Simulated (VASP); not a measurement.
**TlBr: single point with r2SCAN**

Crystal: TlBr.

```
Tl Br
1.0
     0.00000    3.34072    3.28025
     3.34072    0.00000    3.28025
     3.34072    3.34072    0.00000
Tl Br
1 1
Direct
  0.00000 0.00000 0.00000
  0.50000 0.50000 0.50000
```

This cell differs from its parent crystal: uniaxial z strain -1.8%.

| Quantity | Value |
| --- | --- |
| Program | VASP 6.6.1 |
| Task | single point |
| Functional | r2SCAN |
| Potentials or basis | VASP PAW PBE potentials, release 64 (Tl_d, Br) |
| Cutoff | 520 eV |
| k mesh | 6 × 6 × 6 |
| Occupations | gaussian, width 0.01 eV |
| Spin | no spin polarisation |
| Dipole correction | no |
| Further INCAR settings | ALGO = Normal; EDIFF = 1e-06; NBANDS = 17 |

* Pressure: 0.4 GPa
* Band gap on the k mesh: 2.44 eV

Stress tensor (GPa, compression positive):
```
0.12 0.00 0.00
0.00 0.12 0.00
0.00 0.00 0.91
```

Levels at points of the mesh, in eV from the valence-band top:
| k point | band 8 | band 9 | band 10 | band 11 | band 12 | band 13 |
| --- | --- | --- | --- | --- | --- | --- |
| (0.00, 0.00, 0.00) | -1.84 | -1.78 | -1.78 | 6.59 | 6.59 | 6.86 |
| (0.50, 0.00, 0.00) | -1.65 | -1.63 | 0.00 | 2.44 | 4.49 | 4.58 |
| (0.50, 0.50, 0.00) | -3.20 | -2.34 | -2.34 | 5.71 | 6.04 | 6.35 |
| (0.50, 0.00, 0.50) | -3.17 | -2.38 | -2.28 | 5.52 | 6.11 | 6.33 |

It took 88 s on 1 thread of AMD EPYC 9R45 96-Core Processor (Zen 5), on a shared host, peak memory 0.2 GiB.

Caveat: the cell differs from its parent crystal (uniaxial z strain -1.8%); the PAW data sets were made with another functional, which shifts forces and pressure a little; spin-orbit coupling is left out, which moves the levels of the heavy elements. A k mesh can miss the band edges.
